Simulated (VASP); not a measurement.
# O (Fd-3m) in VASP: notebook

O is run at these levels: PBE; tasks: single point.

Program: VASP 6.6.1. These are calculated values, not measurements. Logs are shortened: lines on timing, memory, paths and dates and some standing lists are left out, and cuts for length are marked.

### 1 The cell of the first run

Symmetry: Fd-3m, No. 227, cubic system. The conventional cell has a = 4.345 Å, b = 4.345 Å, c = 4.345 Å, α = 90.00°, β = 90.00°, γ = 90.00°. Within 2.5 Å of O (site symmetry -43m) lie 4 O at 1.88 Å.

### 2 Single point, PBE

The input, INCAR:

```
PREC     = Accurate       # precision mode
ENCUT    = 520            # plane-wave cutoff, eV
EDIFF    = 1E-6           # SCF threshold, eV
ISMEAR   = -1             # smearing method
SIGMA    = 0.06122561905347299 # smearing width, eV
LREAL    = F              # projectors in reciprocal space
LASPH    = T              # aspherical terms in the spheres
NELM     = 80             # most SCF steps
ALGO     = Normal         # electronic algorithm
ISIF     = 2              # what is computed and relaxed
LWAVE    = F              # write WAVECAR
LCHARG   = F              # write CHGCAR
GGA      = PE             # functional
NBANDS   = 13             # bands
```

The input, KPOINTS:

```
regular mesh
0
Gamma
  43 43 43
```

The input, POSCAR:

```
O
1.0
    0.0000000000      2.1725782274      2.1725782274
    2.1725782274      0.0000000000      2.1725782274
    2.1725782274      2.1725782274      0.0000000000
O
2
Direct
    0.0000000000      0.0000000000      0.0000000000
    0.2500000000      0.2500000000      0.2500000000
```

Potentials or basis: VASP PAW PBE potentials, release 64 (O).

Run with:

```sh
> cat potpaw_PBE.64/O/POTCAR > POTCAR
> mpirun -np 1 vasp_std > vasp.out
```

OUTCAR:

```text
PREC = Accurate
   ENCUT = 520
   EDIFF = 1E-6
   ISMEAR = -1
   LREAL = F
   LASPH = T
   NELM = 80
   ISIF = 2
   GGA = PE

 ion  position               nearest neighbor table
   1  0.000  0.000  0.000-   2 1.88   2 1.88   2 1.88   2 1.88
   2  0.250  0.250  0.250-   1 1.88   1 1.88   1 1.88   1 1.88

  LATTYP: Found a face centered cubic cell.
 ALAT       =     4.3451564548

  Lattice vectors:

 A1 = (   0.0000000000,   2.1725782274,   2.1725782274)
 A2 = (   2.1725782274,   0.0000000000,   2.1725782274)
 A3 = (   2.1725782274,   2.1725782274,   0.0000000000)

Analysis of symmetry for initial positions (statically):
=====================================================================
 Subroutine PRICEL returns:
 Original cell was already a primitive cell.

 Routine SETGRP: Setting up the symmetry group for a
 face centered cubic supercell.

 Subroutine GETGRP returns: Found 48 space group operations
 (whereof 24 operations were pure point group operations)
 out of a pool of 48 trial point group operations.

The static configuration has the point symmetry T_d .
 The point group associated with its full space group is O_h .

Analysis of symmetry for dynamics (positions and initial velocities):
=====================================================================
 Subroutine PRICEL returns:
 Original cell was already a primitive cell.

 Routine SETGRP: Setting up the symmetry group for a
 face centered cubic supercell.

 Subroutine GETGRP returns: Found 48 space group operations
 (whereof 24 operations were pure point group operations)
 out of a pool of 48 trial point group operations.

The dynamic configuration has the point symmetry T_d .
 The point group associated with its full space group is O_h .

 Subroutine INISYM returns: Found 48 space group operations
 (whereof 24 operations are pure point group operations),
 and found     1 'primitive' translations

----------------------------------------------------------------------------------------

                                     Primitive cell

  volume of cell :      20.5096

  direct lattice vectors                    reciprocal lattice vectors
     0.000000000  2.172578227  2.172578227    -0.230141310  0.230141310  0.230141310
     2.172578227  0.000000000  2.172578227     0.230141310 -0.230141310  0.230141310
     2.172578227  2.172578227  0.000000000     0.230141310  0.230141310 -0.230141310

  length of vectors
     3.072489595  3.072489595  3.072489595     0.398616442  0.398616442  0.398616442

  position of ions in fractional coordinates (direct lattice)
     0.000000000  0.000000000  0.000000000
     0.250000000  0.250000000  0.250000000

  ion indices of the primitive-cell ions
   primitive index   ion index
                 1           1
                 2           2

----------------------------------------------------------------------------------------

 KPOINTS: regular mesh

Automatic generation of k-mesh.
 Grid dimensions read from file:
 generate k-points for:   43   43   43

 Generating k-lattice:

  Cartesian coordinates                     Fractional coordinates (reciprocal lattice)
    -0.005352123  0.005352123  0.005352123     0.023255814  0.000000000  0.000000000
     0.005352123 -0.005352123  0.005352123     0.000000000  0.023255814  0.000000000
     0.005352123  0.005352123 -0.005352123     0.000000000  0.000000000  0.023255814

  Length of vectors
     0.009270150  0.009270150  0.009270150

  Shift w.r.t. Gamma in fractional coordinates (k-lattice)
     0.000000000  0.000000000  0.000000000

 Subroutine IBZKPT returns following result:
 ===========================================

 Found   2024 irreducible k-points:

 Following reciprocal coordinates:
            Coordinates               Weight
  0.000000  0.000000  0.000000      1.000000
  0.023256  0.000000  0.000000      8.000000
  0.046512  0.000000  0.000000      8.000000
  0.069767  0.000000  0.000000      8.000000
  0.093023  0.000000  0.000000      8.000000
  0.116279  0.000000  0.000000      8.000000
[... 16 lines left out ...]
  0.023256  0.023256  0.000000      6.000000
  0.046512  0.023256  0.000000     24.000000
 [... further k-points ...]
   k-points           NKPTS =   2024   k-points in BZ     NKDIM =   2024   number of bands    NBANDS=     13
   number of dos      NEDOS =    301   number of ions     NIONS =      2
   total plane-waves  NPLWV =  13824
   dimension x,y,z NGX =    24 NGY =   24 NGZ =   24
   dimension x,y,z NGXF=    48 NGYF=   48 NGZF=   48
   ions per type =               2
   NGX,Y,Z   is equivalent  to a cutoff of  12.99, 12.99, 12.99 a.u.
   NGXF,Y,Z  is equivalent  to a cutoff of  25.97, 25.97, 25.97 a.u.
 SYSTEM =  unknown system
   PREC   = accura    normal or accurate (medium, high low for compatibility)
   ISTART =      0    job   : 0-new  1-cont  2-samecut
   ICHARG =      2    charge: 1-file 2-atom 10-const
   ISPIN  =      1    spin polarized calculation?
   LNONCOLLINEAR =      F non collinear calculations
   LSORBIT =      F    spin-orbit coupling
   LASPH  =      T    aspherical Exc in radial PAW
   ENCUT  =  520.0 eV  38.22 Ry    6.18 a.u.   5.71  5.71  5.71*2*pi/ulx,y,z
   NELM   =     80;   NELMIN=  2; NELMDL= -5     # of ELM steps
   EDIFF  = 0.1E-05   stopping-criterion for ELM
   LREAL  =      F    real-space projection
   EDIFFG = 0.1E-04   stopping-criterion for IOM
   NSW    =      0    number of steps for IOM
   IBRION =     -1    ionic relax: 0-MD 1-quasi-New 2-CG
   NFREE  =      0    steps in history (QN), initial steepest desc. (CG)
   ISIF   =      2    stress and relaxation
   ISYM   =      2    0-nonsym 1-usesym 2-fastsym
   POTIM  = 0.5000    time-step for ionic-motion
   TEBEG  =    0.0;   TEEND  =   0.0 temperature during run
   PSTRESS=    0.0 pullay stress
   NELECT =      12.0000    total number of electrons
   NUPDOWN=      -1.0000    fix difference up-down
   EMIN   =  10.00;   EMAX   =-10.00  energy-range for DOS
   EFERMI =   0.00;   METHOD = LEGACY
   ISMEAR =    -1;   SIGMA  =   0.06  broadening in eV -4-tet -1-fermi 0-gaus
   EFERMI_NEDOS =   21; number of points for ismear=-14 and -15
   IALGO  =     38    algorithm
   IMIX   =      4    mixing-type and parameters
     AMIX     =   0.40;   BMIX     =  1.00
     AMIX_MAG =   1.60;   BMIX_MAG =  1.00
  volume/ion in A,a.u.               =      10.25        69.20
  Fermi-wavevector in a.u.,A,eV,Ry     =   1.369251  2.587510 25.508870  1.874849
  Thomas-Fermi vector in A             =   2.495143
   LORBIT       =      0    0 simple, 1 ext, 2 COOP (PROOUT), +10 PAW based schemes
   GGA     = PE    functional components
   LHFCALC =     F    Hartree Fock is set to
   AEXX    =    0.0000 exact exchange contribution
   IVDW    =     0    specifies the selected vdW correction
   LEPSILON=     F    determine dielectric tensor
   LRPA    =     F    only Hartree local field effects (RPA)
 non-spin polarized calculation
  energy-cutoff  :      520.00
  volume of cell :       20.51
 maximum number of plane-waves:       568
   NGX = 11   NGY = 11   NGZ = 11

 number of electron      11.9999993 magnetization

 Free energy of the ion-electron system (eV)
  ---------------------------------------------------
  ext. energy  EPLUGINS =         0.00000000
  ---------------------------------------------------
  free energy    TOTEN  =        -6.18381534 eV

  energy without entropy =       -6.16653964  energy(sigma->0) =       -6.17517749

 E-fermi :   0.8681     XC(G=0): -10.1502

 val. band max:        0.8675608944   @ k =  -0.2093   0.1163   0.0233
 cond. band min:       0.8696424902   @ k =   0.1628   0.1395   0.0000
 fundamental gap:      0.0020815958
 Fermi energy:         0.8680889072

 k-point     1 :       0.0000    0.0000    0.0000
  band No.  band energies     occupation
      1     -20.9386      2.00000
      2     -12.6085      2.00000
      3      -3.0695      2.00000
      4      -3.0695      2.00000
      5      -3.0695      2.00000
      6       0.1787      1.99997
      7       0.1787      1.99997
      8       0.1787      1.99997
      9      10.8432      0.00000
     10      24.7999      0.00000
     11      24.7999      0.00000
     12      24.7999      0.00000
     13      25.2177      0.00000

 k-point     2 :       0.0233    0.0000    0.0000
  band No.  band energies     occupation
      1     -20.9320      2.00000
      2     -12.6216      2.00000
      3      -3.0767      2.00000
      4      -3.0767      2.00000
      5      -3.0749      2.00000
      6       0.1850      1.99997
      7       0.1870      1.99997
      8       0.1870      1.99997
      9      10.8618      0.00000
     10      24.5238      0.00000
     11      24.5238      0.00000
     12      24.6999      0.00000
     13      25.5191      0.00000

 k-point     3 :       0.0465    0.0000    0.0000
  band No.  band energies     occupation
      1     -20.9122      2.00000
      2     -12.6607      2.00000
      3      -3.0979      2.00000
      4      -3.0979      2.00000
      5      -3.0914      2.00000
      6       0.2040      1.99996
      7       0.2114      1.99996
      8       0.2114      1.99996
      9      10.9168      0.00000
     10      24.1339      0.00000
     11      24.1339      0.00000
     12      24.4308      0.00000
     13      25.9843      0.00000

 k-point     4 :       0.0698    0.0000    0.0000
  band No.  band energies     occupation
      1     -20.8794      2.00000
      2     -12.7250      2.00000
      3      -3.1320      2.00000
      4      -3.1320      2.00000
      5      -3.1192      2.00000
      6       0.2367      1.99993
      7       0.2508      1.99992
      8       0.2508      1.99992
      9      11.0065      0.00000
     10      23.7577      0.00000
     11      23.7577      0.00000
     12      24.0534      0.00000
     13      26.4834      0.00000

 k-point     5 :       0.0930    0.0000    0.0000
  band No.  band energies     occupation
      1     -20.8335      2.00000
      2     -12.8134      2.00000
      3      -3.1775      2.00000
      4      -3.1775      2.00000
      5      -3.1590      2.00000
      6       0.2845      1.99986
      7       0.3033      1.99980
      8       0.3033      1.99980
      9      11.1281      0.00000
     10      23.4068      0.00000
     11      23.4068      0.00000
     12      23.6179      0.00000
     13      27.0007      0.00000
[... 257 lines left out ...]
 k-point    22 :       0.4884    0.0000    0.0000
  band No.  band energies     occupation
      1     -19.1322      2.00000
      2     -15.4903      2.00000
      3      -4.3365      2.00000
      4      -4.0390      2.00000
      5      -4.0390      2.00000
      6       1.3041      0.00161
      7       1.3041      0.00161
      8       2.0900      0.00000
      9      14.3765      0.00000
     10      17.0973      0.00000
     11      21.2046      0.00000
     12      21.2046      0.00000
     13      29.4222      0.00000

 k-point    23 :       0.0233    0.0233    0.0000
  band No.  band energies     occupation
      1     -20.9298      2.00000
      2     -12.6260      2.00000
      3      -3.0885      2.00000
      4      -3.0885      2.00000
      5      -3.0577      2.00000
      6       0.1676      1.99998
      7       0.1994      1.99996
      8       0.1994      1.99996
      9      10.8679      0.00000
     10      24.1825      0.00000
     11      24.8070      0.00000
     12      24.8070      0.00000
     13      25.2347      0.00000

 k-point    24 :       0.0465    0.0233    0.0000
  band No.  band energies     occupation
      1     -20.9144      2.00000
      2     -12.6564      2.00000
      3      -3.1141      2.00000
      4      -3.1135      2.00000
      5      -3.0524      2.00000
      6       0.1641      1.99998
      7       0.2268      1.99994
      8       0.2277      1.99994
      9      10.9108      0.00000
     10      23.7765      0.00000
     11      24.5444      0.00000
     12      24.6878      0.00000
     13      25.5463      0.00000

 [... further k-points ...]
[... 5 lines left out ...]
  --------------------------------------------------------------------------------------
  -------------------------------------------------------------------------------------
  Total        0.6618650      0.6618650      0.6618650      0.0000000      0.0000000      0.0000000
  in kB       51.7039476     51.7039476     51.7039476      0.0000000      0.0000000      0.0000000
  external PRESSURE =      51.7039476 kB  Pullay stress =       0.0000000 kB

 VOLUME and BASIS-vectors are now :
 -----------------------------------------------------------------------------
  energy-cutoff  :      520.00
  volume of cell :       20.51
      direct lattice vectors                 reciprocal lattice vectors
     0.000000000  2.172578227  2.172578227    -0.230141310  0.230141310  0.230141310
     2.172578227  0.000000000  2.172578227     0.230141310 -0.230141310  0.230141310
     2.172578227  2.172578227  0.000000000     0.230141310  0.230141310 -0.230141310

 POSITION                                       TOTAL-FORCE (eV/Angst)
 -----------------------------------------------------------------------------------
      0.00000      0.00000      0.00000        -0.000000      0.000000      0.000000
      1.08629      1.08629      1.08629         0.000000     -0.000000      0.000000
 -----------------------------------------------------------------------------------
    total drift:                               -0.000000      0.000000      0.000000

  FREE ENERGIE OF THE ION-ELECTRON SYSTEM (eV)
  ---------------------------------------------------
  free  energy   TOTEN  =        -6.1838153351 eV

  energy  without entropy=       -6.1665396443  energy(sigma->0) =       -6.17517749
```

Wall time 2 min (1 thread of Intel Xeon 6975P-C (Granite Rapids), shared host); peak memory 0.47 GiB.

What came out:

```yaml
Free_energy: -6.1838 eV
Pressure: 5.2 GPa
Band_gap_on_the_k_mesh: zero (bands 6 and 7 overlap by 1.13 eV)
```

Levels at points of the mesh, in eV from the Fermi level:
```
           k point  band 2  band 3  band 4  band 5  band 6  band 7  band 8  band 9  band 10  band 11
(0.00, 0.00, 0.00)  -13.48   -3.94   -3.94   -3.94   -0.69   -0.69   -0.69    9.98    23.93    23.93
```

Caveat: the cell stands under pressure.

### 3 Single point, PBE

This run uses another cell than the first one, of 10.47 Å³/atom.

The input, INCAR:

```
SYSTEM = O
PREC     = Accurate       ! precision mode
ENCUT    = 520            ! plane-wave cutoff, eV
EDIFF    = 1E-7           ! SCF threshold, eV
ISMEAR   = -1             ! smearing method
SIGMA    = 0.06122561905347299 ! smearing width, eV
LREAL    = .False.        ! projectors in reciprocal space
LASPH    = .True.         ! aspherical terms in the spheres
NELM     = 80             ! most SCF steps
ALGO     = Normal         ! electronic algorithm
ISIF     = 2              ! what is computed and relaxed
LWAVE    = .False.        ! write WAVECAR
LCHARG   = .False.        ! write CHGCAR
GGA      = PE             ! functional
NBANDS   = 13             ! bands
```

The input, KPOINTS:

```
Automatic mesh
0
Gamma
  43 43 43
  0 0 0
```

The input, POSCAR:

```
O
1.0
    0.0000000000      2.1875619990      2.1875619990
    2.1875619990      0.0000000000      2.1875619990
    2.1875619990      2.1875619990      0.0000000000
O
2
Direct
    0.0000000000      0.0000000000      0.0000000000
    0.2500000000      0.2500000000      0.2500000000
```

Potentials or basis: VASP PAW PBE potentials, release 64 (O).

Run with:

```sh
> cat potpaw_PBE.64/O/POTCAR > POTCAR
> mpirun -np 1 vasp_std > vasp.out
```

OUTCAR:

```text
SYSTEM = O
   PREC = Accurate
   ENCUT = 520
   EDIFF = 1E-7
   ISMEAR = -1
   LREAL = .False.
   LASPH = .True.
   NELM = 80
   ISIF = 2
   GGA = PE

 ion  position               nearest neighbor table
   1  0.000  0.000  0.000-   2 1.89   2 1.89   2 1.89   2 1.89
   2  0.250  0.250  0.250-   1 1.89   1 1.89   1 1.89   1 1.89

  LATTYP: Found a face centered cubic cell.
 ALAT       =     4.3751239980

  Lattice vectors:

 A1 = (   0.0000000000,   2.1875619990,   2.1875619990)
 A2 = (   2.1875619990,   0.0000000000,   2.1875619990)
 A3 = (   2.1875619990,   2.1875619990,   0.0000000000)
[... 561 lines left out ...]
      9      10.6241      0.00000
     10      23.4414      0.00000
     11      24.1937      0.00000
     12      24.3277      0.00000
     13      25.1878      0.00000

 [... further k-points ...]
[... 5 lines left out ...]
  --------------------------------------------------------------------------------------
  -------------------------------------------------------------------------------------
  Total        0.3094391      0.3094391      0.3094391      0.0000000     -0.0000000      0.0000000
  in kB       23.6796184     23.6796184     23.6796184      0.0000000     -0.0000000      0.0000000
  external PRESSURE =      23.6796184 kB  Pullay stress =       0.0000000 kB

 VOLUME and BASIS-vectors are now :
 -----------------------------------------------------------------------------
  energy-cutoff  :      520.00
  volume of cell :       20.94
      direct lattice vectors                 reciprocal lattice vectors
     0.000000000  2.187561999  2.187561999    -0.228564950  0.228564950  0.228564950
     2.187561999  0.000000000  2.187561999     0.228564950 -0.228564950  0.228564950
     2.187561999  2.187561999  0.000000000     0.228564950  0.228564950 -0.228564950

 POSITION                                       TOTAL-FORCE (eV/Angst)
 -----------------------------------------------------------------------------------
      0.00000      0.00000      0.00000        -0.000000     -0.000000     -0.000000
      1.09378      1.09378      1.09378         0.000000      0.000000      0.000000
 -----------------------------------------------------------------------------------
    total drift:                               -0.000000      0.000000      0.000000

  FREE ENERGIE OF THE ION-ELECTRON SYSTEM (eV)
  ---------------------------------------------------
  free  energy   TOTEN  =        -6.1947599348 eV

  energy  without entropy=       -6.1774139103  energy(sigma->0) =       -6.18608692
```

stdout:

```text
POSCAR found type information on POSCAR O
 POSCAR found :  1 types and       2 ions
 scaLAPACK will be used
 LDA part: xc-table for (Slater+PW92), standard interpolation
 POSCAR, INCAR and KPOINTS ok, starting setup
 FFT: planning ... GRIDC
 FFT: planning ... GRID_SOFT
 FFT: planning ... GRID
 WAVECAR not read
 entering main loop
```

It took 2.1 min on 1 thread of Intel Xeon 6975P-C (Granite Rapids), shared host; peak memory 0.48 GiB.

What came out:

- Free energy: -6.1948 eV
- Pressure: 2.4 GPa
- Band gap on the k mesh: zero (bands 6 and 7 overlap by 1.09 eV)

Levels at points of the mesh, in eV from the Fermi level:
```
           k point  band 4  band 5  band 6  band 7  band 8  band 9
(0.00, 0.00, 0.00)   -3.84   -3.84   -0.66   -0.66   -0.66    9.92
```
